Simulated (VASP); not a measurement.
# InSb: single point with PBE+D3(BJ)

System: InSb, a slab with vacuum.

```
In Sb
1.0
     4.64532    0.00000    0.00000
    -2.32266    4.02297    0.00000
     0.00000    0.00000   19.04911
In Sb
2 2
Cartesian
  0.0000 2.6820 5.2746
  -2.3227 5.8110 10.4491
  2.3227 1.3410 4.5000
  0.0000 4.4700 9.6746
```

This cell differs from its parent crystal: layers slid over each other.

```json
{"Program": "VASP 6.6.1", "Task": "single point", "Functional": "PBE", "Dispersion": "D3(BJ)", "Potentials or basis": "VASP PAW PBE potentials, release 64 (In_d, Sb)", "Cutoff": "400 eV", "k mesh": "6 × 6 × 1", "Occupations": "gaussian, width 0.05 eV", "Spin": "no spin polarisation"}
```

```yaml
Largest_force: 0.120 eV/Å
Band_gap_on_the_k_mesh: 0.13 eV
Dispersion_energy_per_atom: -0.179 eV
```

Forces in eV/Å, atoms in the order of the input:
```
In   0.000  0.005  0.107
In   0.000  0.015  0.001
Sb   0.000  0.025  0.002
Sb   0.000 -0.046 -0.111
```

Levels at points of the mesh, in eV from the valence-band top:
| k point | band 14 | band 15 | band 16 | band 17 | band 18 | band 19 | band 20 | band 21 | band 22 | band 23 |
| --- | --- | --- | --- | --- | --- | --- | --- | --- | --- | --- |
| (0.00, 0.00, 0.00) | -2.25 | -0.62 | -0.62 | 0.00 | 0.00 | 0.13 | 0.74 | 2.17 | 3.36 | 3.49 |
| (0.50, 0.00, 0.00) | -4.98 | -1.78 | -1.24 | -1.15 | -0.47 | 0.66 | 1.24 | 1.74 | 2.35 | 4.68 |
| (0.00, 0.50, 0.00) | -4.98 | -1.78 | -1.19 | -1.16 | -0.50 | 0.54 | 1.36 | 1.73 | 2.37 | 4.56 |

It took 96 s on 1 thread of Intel Xeon 8481C (shared host), peak memory 0.37 GiB.

Caveat: the cell differs from its parent crystal (layers slid over each other); semilocal functionals underestimate gaps, and a narrow one can read as zero; spin-orbit coupling is left out, which moves the levels of the heavy elements.
